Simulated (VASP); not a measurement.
# ZnS (Cmm2) in VASP: a series of runs, part 2 of 2

VASP 6.6.1. The steps go on from the part before.

**3. Single point, PBE (atom 5 (S) moved +0.133 Å along Cartesian [0 1 0])**

INCAR

```
PREC = Accurate
ENCUT = 520
EDIFF = 1E-7
ISMEAR = 0
SIGMA = 0.05
LREAL = F
LASPH = T
NELM = 80
ALGO = Normal
ISIF = 2
LWAVE = F
LCHARG = T
GGA = PE
LELF = T
LVHAR = T
NBANDS = 46
```

KPOINTS

```
regular mesh
0
Gamma
  6 6 6
```

POSCAR

```
ZnS
1.0
    5.4093000000      0.0000000000      0.0000000000
    0.0000000000     -5.4093000000      0.0000000000
    0.0000000000      0.0000000000     -5.4093000000
Zn S
4 4
Direct
    0.0000000000      0.5000000000      0.5000000000
    0.5000000000      0.0000000000      0.5000000000
    0.5000000000      0.5000000000      0.0000000000
    0.0000000000      0.0000000000      0.0000000000
    0.7500000000      0.7253572551      0.7500000000
    0.2500000000      0.2500000000      0.7500000000
    0.2500000000      0.7500000000      0.2500000000
    0.7500000000      0.2500000000      0.2500000000
```

Potentials or basis: VASP PAW PBE potentials, release 64 (Zn, S).

The run is started by

```
$ cat potpaw_PBE.64/Zn/POTCAR potpaw_PBE.64/S/POTCAR > POTCAR
$ mpirun -np 1 vasp_std > vasp.out
```

OUTCAR:

```text
PREC = Accurate
   ENCUT = 520
   EDIFF = 1E-7
   ISMEAR = 0
   LREAL = F
   LASPH = T
   NELM = 80
   ISIF = 2
   GGA = PE

 ion  position               nearest neighbor table
   1  0.000  0.500  0.500-   5 2.27   6 2.34   7 2.34   8 2.34
   2  0.500  0.000  0.500-   6 2.34   7 2.34   8 2.34   5 2.42
   3  0.500  0.500  0.000-   5 2.27   6 2.34   7 2.34   8 2.34
   4  0.000  0.000  0.000-   6 2.34   7 2.34   8 2.34   5 2.42
   5  0.750  0.725  0.750-   1 2.27   3 2.27   2 2.42   4 2.42
   6  0.250  0.250  0.750-   1 2.34   2 2.34   3 2.34   4 2.34
   7  0.250  0.750  0.250-   1 2.34   2 2.34   3 2.34   4 2.34
   8  0.750  0.250  0.250-   1 2.34   2 2.34   3 2.34   4 2.34

  LATTYP: Found a simple cubic cell.
 ALAT       =     5.4093000000

  Lattice vectors:

 A1 = (   5.4093000000,   0.0000000000,   0.0000000000)
 A2 = (   0.0000000000,  -5.4093000000,   0.0000000000)
 A3 = (   0.0000000000,   0.0000000000,  -5.4093000000)

Analysis of symmetry for initial positions (statically):
=====================================================================
[... 192 lines left out ...]

 k-point     1 :       0.0000    0.0000    0.0000
  band No.  band energies     occupation
      1     -11.0474      2.00000
      2      -9.8191      2.00000
      3      -9.8102      2.00000
      4      -9.8093      2.00000
      5      -4.2978      2.00000
      6      -4.2963      2.00000
[... 1165 lines left out ...]
     45       9.1775      0.00000
     46       9.3754      0.00000

 [... further k-points ...]

------------------------ aborting loop because EDIFF is reached ----------------------------------------

  FORCE on cell =-STRESS in cart. coord.  units (eV):
  Direction    XX          YY          ZZ          XY          YZ          ZX
  --------------------------------------------------------------------------------------
  -------------------------------------------------------------------------------------
  Total        1.7420586      1.5324865      1.7420586      0.0000000      0.0000000      0.7681880
  in kB       17.6339718     15.5125802     17.6339718      0.0000000      0.0000000      7.7759760
  external PRESSURE =      16.9268413 kB  Pullay stress =       0.0000000 kB

 VOLUME and BASIS-vectors are now :
 -----------------------------------------------------------------------------
  energy-cutoff  :      520.00
  volume of cell :      158.28
      direct lattice vectors                 reciprocal lattice vectors
     5.409300000  0.000000000  0.000000000     0.184866803  0.000000000  0.000000000
     0.000000000 -5.409300000  0.000000000     0.000000000 -0.184866803  0.000000000
     0.000000000  0.000000000 -5.409300000     0.000000000  0.000000000 -0.184866803

 POSITION                                       TOTAL-FORCE (eV/Angst)
 -----------------------------------------------------------------------------------
      0.00000     -2.70465     -2.70465         0.219011      0.216408      0.219011
      2.70465      0.00000     -2.70465         0.141141      0.164548     -0.141141
      2.70465     -2.70465      0.00000        -0.219011      0.216408     -0.219011
      0.00000      0.00000      0.00000        -0.141141      0.164548      0.141141
      4.05697     -3.92368     -4.05697        -0.000000     -1.199512     -0.000000
      1.35232     -1.35232     -4.05697        -0.000000      0.204427     -0.000000
      1.35232     -4.05697     -1.35232        -0.000000      0.028747     -0.000000
      4.05697     -1.35232     -1.35232        -0.000000      0.204427     -0.000000
 -----------------------------------------------------------------------------------
    total drift:                               -0.000000     -0.000048      0.000000

  FREE ENERGIE OF THE ION-ELECTRON SYSTEM (eV)
  ---------------------------------------------------
  free  energy   TOTEN  =       -27.3142994640 eV

  energy  without entropy=      -27.3142994640  energy(sigma->0) =      -27.31429946
```

OSZICAR:

```text
N       E                     dE             d eps       ncg     rms          rms(c)
DAV:   1     0.592509990306E+03    0.59251E+03   -0.33353E+04  4784   0.189E+03
DAV:   2     0.522399750159E+02   -0.54027E+03   -0.51887E+03  4800   0.435E+02
DAV:   3    -0.251820879806E+02   -0.77422E+02   -0.76282E+02  5290   0.153E+02
DAV:   4    -0.289761233209E+02   -0.37940E+01   -0.37786E+01  5804   0.338E+01
DAV:   5    -0.290348594870E+02   -0.58736E-01   -0.58712E-01  5526   0.430E+00    0.139E+01
DAV:   6    -0.272810383711E+02    0.17538E+01   -0.36783E+00  7332   0.416E+01    0.107E+01
DAV:   7    -0.273450047492E+02   -0.63966E-01   -0.38152E+00  5264   0.772E+00    0.491E+00
DAV:   8    -0.273116034151E+02    0.33401E-01   -0.23275E-01  6108   0.538E+00    0.176E+00
DAV:   9    -0.273133290303E+02   -0.17256E-02   -0.41634E-02  6156   0.342E+00    0.394E-01
DAV:  10    -0.273137364850E+02   -0.40745E-03   -0.51625E-03  6020   0.119E+00    0.233E-01
DAV:  11    -0.273141104287E+02   -0.37394E-03   -0.92660E-04  5308   0.290E-01    0.889E-02
DAV:  12    -0.273142976820E+02   -0.18725E-03   -0.31003E-04  5242   0.161E-01    0.521E-02
DAV:  13    -0.273142958743E+02    0.18078E-05   -0.25007E-05  5896   0.779E-02    0.110E-02
DAV:  14    -0.273142994386E+02   -0.35644E-05   -0.91287E-06  5254   0.371E-02    0.576E-03
DAV:  15    -0.273142994465E+02   -0.78880E-08   -0.16262E-06  5586   0.135E-02    0.228E-03
DAV:  16    -0.273142994640E+02   -0.17461E-07   -0.25390E-07  4178   0.676E-03
   1 F= -.27314299E+02 E0= -.27314299E+02  d E =-.455054E-16
```

It took 5.4 min on 1 thread of Intel Xeon Platinum 8488C (Sapphire Rapids), shared host; peak memory 0.42 GiB.

Results:

* Free energy: -27.3143 eV
* Pressure: 1.7 GPa
* Largest force: 1.200 eV/Å
* Band gap on the k mesh: 2.07 eV

Forces on the atoms (eV/Å):
```
Zn   0.219  0.216  0.219
Zn   0.141  0.165 -0.141
Zn  -0.219  0.216 -0.219
Zn  -0.141  0.165  0.141
S    0.000 -1.200  0.000
S    0.000  0.204  0.000
S    0.000  0.029  0.000
S    0.000  0.204  0.000
```

Caveat: the cell differs from its parent crystal (atom 5 (S) moved +0.133 Å along Cartesian [0 1 0]); forces of over 1 eV/Å act on the atoms, so gaps and moduli don't describe the material at rest.

**4. Single point, PBE (atom 5 (S) moved +0.100 Å along Cartesian [0 1 0])**

INCAR

```
SYSTEM = ZnS
  ALGO = Normal
  EDIFF = 1E-6
  ENCUT = 520
  GGA = PE
  ISIF = 2
  ISMEAR = 0
  LASPH = .True.
  LCHARG = .True.
  LELF = .True.
  LREAL = .False.
  LVHAR = .True.
  LWAVE = .False.
  NBANDS = 46
  NELM = 60
  PREC = Accurate
  SIGMA = 0.05
```

KPOINTS

```
k-points
0
Gamma
  6 6 6
  0 0 0
```

Changes to POSCAR since step 3:

```diff
@@ -12,3 +12,3 @@
     0.0000000000      0.0000000000      0.0000000000
-    0.7500000000      0.7253572551      0.7500000000
+    0.7500000000      0.7315133197      0.7500000000
     0.2500000000      0.2500000000      0.7500000000
```

The run is started by

```
$ cat potpaw_PBE.64/Zn/POTCAR potpaw_PBE.64/S/POTCAR > POTCAR
$ mpirun -np 1 vasp_std > vasp.out
```

Wall time 5.4 min (1 thread of Intel Xeon Platinum 8488C (Sapphire Rapids), shared host); peak memory 0.43 GiB.

Results (log left out):

```yaml
Free_energy: -27.3493 eV
Pressure: 1.6 GPa
Largest_force: 0.902 eV/Å
Band_gap_on_the_k_mesh: 2.08 eV
```

Forces on the atoms (eV/Å):
```
Zn   0.156  0.158  0.156
Zn   0.112  0.129 -0.112
Zn  -0.156  0.158 -0.156
Zn  -0.112  0.129  0.112
S    0.000 -0.902  0.000
S    0.000  0.153  0.000
S    0.000  0.022  0.000
S    0.000  0.153  0.000
```

Stress tensor (GPa, compression positive):
```
1.68 0.00 0.58
0.00 1.56 0.00
0.58 0.00 1.68
```

Levels at points of the mesh, in eV from the valence-band top:
```
           k point  band 32  band 33  band 34  band 35  band 36  band 37  band 38  band 39  band 40  band 41
(0.00, 0.00, 0.00)    -2.23    -2.20    -0.04    -0.02     0.00     2.08     3.38     3.39     3.39     3.94
(0.50, 0.00, 0.00)    -2.58    -1.25    -1.25    -1.24    -1.24     4.44     4.46     4.53     4.55     5.64
(0.00, 0.50, 0.00)    -2.58    -1.33    -1.30    -1.20    -1.17     4.45     4.45     4.55     4.57     5.68
(0.50, 0.50, 0.00)    -2.44    -0.98    -0.92    -0.91    -0.85     4.69     4.72     4.87     4.91     6.61
(0.50, 0.00, 0.50)    -2.43    -0.97    -0.92    -0.92    -0.86     4.77     4.79     4.83     4.83     6.49
(0.50, 0.50, 0.50)    -0.89    -0.88    -0.88    -0.81    -0.81     3.22     3.25     3.30     3.35     6.79
```

Caveat: the cell differs from its parent crystal (atom 5 (S) moved +0.100 Å along Cartesian [0 1 0]).

**5. Single point, PBE (atom 5 (S) moved +0.033 Å along Cartesian [0 1 0])**

INCAR

```
SYSTEM = ZnS
  PREC = Accurate
  ENCUT = 520
  EDIFF = 1E-6
  ISMEAR = 0
  SIGMA = 0.05
  LREAL = .False.
  LASPH = .True.
  NELM = 60
  ALGO = Normal
  ISIF = 2
  LWAVE = .False.
  LCHARG = .False.
  GGA = PE
  NBANDS = 46
```

KPOINTS

```
regular mesh
0
Gamma
  6 6 6
  0 0 0
```

Changes to POSCAR since step 4:

```diff
@@ -12,3 +12,3 @@
     0.0000000000      0.0000000000      0.0000000000
-    0.7500000000      0.7315133197      0.7500000000
+    0.7500000000      0.7438439354      0.7500000000
     0.2500000000      0.2500000000      0.7500000000
```

The run is started by

```
$ cat potpaw_PBE.64/Zn/POTCAR potpaw_PBE.64/S/POTCAR > POTCAR
$ mpirun -np 1 vasp_std > vasp.out
```

Wall time 6.6 min (1 thread of Intel Xeon Platinum 8488C (Sapphire Rapids), shared host); peak memory 0.43 GiB.

The run converged. Its results:

```
Free energy            : -27.3895 eV
Pressure               : 1.5 GPa
Largest force          : 0.301 eV/Å
Band gap on the k mesh : 2.09 eV
```

Forces on the atoms (eV/Å):
```
Zn   0.047  0.050  0.047
Zn   0.042  0.046 -0.042
Zn  -0.047  0.050 -0.047
Zn  -0.042  0.046  0.042
S    0.000 -0.301  0.000
S    0.000  0.051  0.000
S    0.000  0.007  0.000
S    0.000  0.051  0.000
```

Stress tensor (GPa, compression positive):
```
1.55 0.00 0.19
0.00 1.53 0.00
0.19 0.00 1.55
```

Levels at points of the mesh, in eV from the valence-band top:
```csv
k point,band 33,band 34,band 35,band 36,band 37,band 38,band 39,band 40
"(0.00, 0.00, 0.00)",-2.21,-0.01,-0.01,0.00,2.09,3.41,3.41,3.41
"(0.50, 0.00, 0.00)",-1.24,-1.24,-1.24,-1.24,4.48,4.48,4.56,4.56
"(0.00, 0.50, 0.00)",-1.26,-1.25,-1.22,-1.21,4.48,4.48,4.56,4.57
"(0.50, 0.50, 0.00)",-0.93,-0.91,-0.90,-0.89,4.79,4.80,4.85,4.86
"(0.50, 0.00, 0.50)",-0.92,-0.91,-0.90,-0.89,4.81,4.82,4.83,4.83
"(0.50, 0.50, 0.50)",-0.87,-0.87,-0.85,-0.84,3.28,3.29,3.30,3.32
```

Caveat: the cell differs from its parent crystal (atom 5 (S) moved +0.033 Å along Cartesian [0 1 0]).

**6. The runs side by side**

```csv
cell,gap on the mesh (eV),pressure (GPa),largest force (eV/Å)
"as given, atomic positions A",2.04,1.9,1.79
"as given, atomic positions B",2.07,1.7,1.20
"as given, atomic positions C",2.08,1.6,0.90
"as given, atomic positions D",2.09,1.5,0.30
```

Alike in all rows: task single point; level PBE; potentials or basis VASP PAW PBE potentials, release 64 (Zn, S); no spin polarisation; k mesh 6 × 6 × 6; cutoff (eV) 520; smearing gaussian 0.05 eV.

Caveats: forces of over 1 eV/Å act on the atoms, so gaps and moduli don't describe the material at rest (at least some runs).

Total energies depend on the potentials used, so only differences within one code and one set of settings carry meaning.
